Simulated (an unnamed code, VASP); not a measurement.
**One calculation of CsGeBr3, two programs**

INCAR

```
SYSTEM = CsGeBr3
ALGO = Normal
EDIFF = 1E-6
ENCUT = 520
GGA = CA
ISIF = 2
ISMEAR = 0
LASPH = .True.
LCHARG = .False.
LREAL = .False.
LWAVE = .False.
NBANDS = 30
NELM = 80
PREC = Accurate
SIGMA = 0.05
```

The input KPOINTS:

```
k-points
0
Gamma
  6 6 6
  0 0 0
```

File POSCAR:

```
CsGeBr3
1.0
    5.9759933112      0.0000000000      0.0000000000
    0.0000000000      5.9759933112      0.0000000000
    0.0000000000      0.0000000000      5.0906609688
Cs Ge Br
1 1 3
Direct
    0.0000000000      0.0000000000      0.0000000000
    0.5000000000      0.5000000000      0.5000000000
    0.5000000000      0.5000000000      0.0000000000
    0.5000000000      0.0000000000      0.5000000000
    0.0000000000      0.5000000000      0.5000000000
```

Input for the unnamed code:

```yaml
crystal:
  lattice:
    - [5.9759933112, 0.0, 0.0]
    - [0.0, 5.9759933112, 0.0]
    - [0.0, 0.0, 5.0906609688]
  atoms:
    - { symbol: Cs, position: [0.0, 0.0, 0.0] }
    - { symbol: Ge, position: [0.5, 0.5, 0.5] }
    - { symbol: Br, position: [0.5, 0.5, 0.0] }
    - { symbol: Br, position: [0.5, 0.0, 0.5] }
    - { symbol: Br, position: [0.0, 0.5, 0.5] }
basis:
  ecutwfc: 420
kpoints:
  mp_grid: { grid: [6, 6, 6] }
hamiltonian:
  xc: lda
scf:
  occupations: { method: gaussian, width: 0.05 }
output:
  forces: true
  stress: true
  eigenvalues: true
```

Change from the starting cell: strain +0.080 along x and y, -0.080 along z, atoms carried along.

Alike in both runs: task single point; functional LDA; k mesh 6 × 6 × 6; occupations gaussian, width 0.05 eV; no spin polarisation.

|  | VASP | unnamed code |
| --- | --- | --- |
| version | VASP 6.6.1 | unnamed code |
| potentials or method | VASP PAW LDA potentials, release 64 (Cs_sv, Ge_d, Br) | scalar-relativistic, plane waves, PAW |
| plane-wave cutoff (eV) | 520 | 420 |
| valence electrons in the cell | 44 | 44 |

The unnamed code gave:

| Item | Value |
| --- | --- |
| gap on the k mesh at the Fermi level (eV) | 0.15 |
| least direct gap on the mesh (eV) | 0.15 |
| pressure (GPa) | -2.2 |
| traceless stress, the component that is largest in VASP (GPa) | 4.24 |

**Question.** What did VASP give for the same quantities?

**Answer.** gap on the k mesh at the Fermi level (eV): 0.13; least direct gap on the mesh (eV): 0.13; pressure (GPa): -2.2; traceless stress, the component that is largest in VASP (GPa): 4.28.

LDA's correlation is that of Perdew and Zunger in VASP and of Perdew and Wang (1992) in the unnamed code.

Neither program's run includes spin-orbit coupling.
